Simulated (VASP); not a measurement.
Input of a VASP 6.6.1 run:

Contents of INCAR:

```
SYSTEM = Hf2C5
PREC     = Accurate       ! precision mode
ENCUT    = 600            ! plane-wave cutoff, eV
EDIFF    = 1E-6           ! SCF threshold, eV
ISMEAR   = 0              ! smearing method
SIGMA    = 0.2            ! smearing width, eV
LREAL    = .FALSE.        ! projectors in reciprocal space
LASPH    = .TRUE.         ! aspherical terms in the spheres
NELM     = 120            ! most SCF steps
ALGO     = Normal         ! electronic algorithm
ISIF     = 2              ! what is computed and relaxed
LWAVE    = .FALSE.        ! write WAVECAR
LCHARG   = .TRUE.         ! write CHGCAR
GGA      = PE             ! functional
LELF     = .TRUE.         ! ELF
LVHAR    = .TRUE.       
NBANDS   = 29             ! bands
GGA_COMPAT= .FALSE.
```

KPOINTS

```
Automatic mesh
0
G
  4 4 2
  0 0 0
```

The input POSCAR:

```
Hf2C5
1.0
    4.8378129757      0.0000000032      0.0000000000
   -2.4189064907      4.1896689341      0.0000000000
    0.0000000000      0.0000000000      9.4187228387
Hf C
2 5
Direct
    0.3333333333      0.6666666667      0.0000000000
    0.6666666667      0.3333333333      0.0000000000
    0.0000000000      0.0000000000      0.2828720589
    0.0000000000      0.0000000000      0.7171279411
    0.0000000000      0.0000000000      0.0000000000
    0.0000000000      0.0000000000      0.8563487540
    0.0000000000      0.0000000000      0.1436512460
```

Potentials or basis: VASP PAW PBE potentials, release 64 (Hf_pv, C).

Command:

```console
$ cat potpaw_PBE.64/Hf_pv/POTCAR potpaw_PBE.64/C/POTCAR > POTCAR
$ mpirun -np 1 vasp_std > vasp.out
```

Q: What does it give for the pressure?

A: -0.2 GPa.

Q: Predict the largest force.

A: 0.065 eV/Å.

Q: What does it give for the band gap on the k mesh?

A: Zero (bands 20 and 21 overlap by 0.38 eV).

Forces on the atoms (eV/Å):
```
Hf   0.000  0.000  0.000
Hf   0.000  0.000  0.000
C    0.000  0.000  0.048
C    0.000  0.000 -0.048
C    0.000  0.000  0.000
C    0.000  0.000  0.065
C    0.000  0.000 -0.065
```

Caveat: the k points lie up to 0.37 Å⁻¹ apart; spin-orbit coupling is left out, which moves the levels of the heavy elements; this functional lacks dispersion, which binds layers or chains, so the pressure and a relaxed spacing across them are unreliable.

Timing: the PBE single point behind this (7 atoms in its input) took 2.2 min on one MPI rank of Intel Xeon (Emerald Rapids). The host was shared with other jobs.
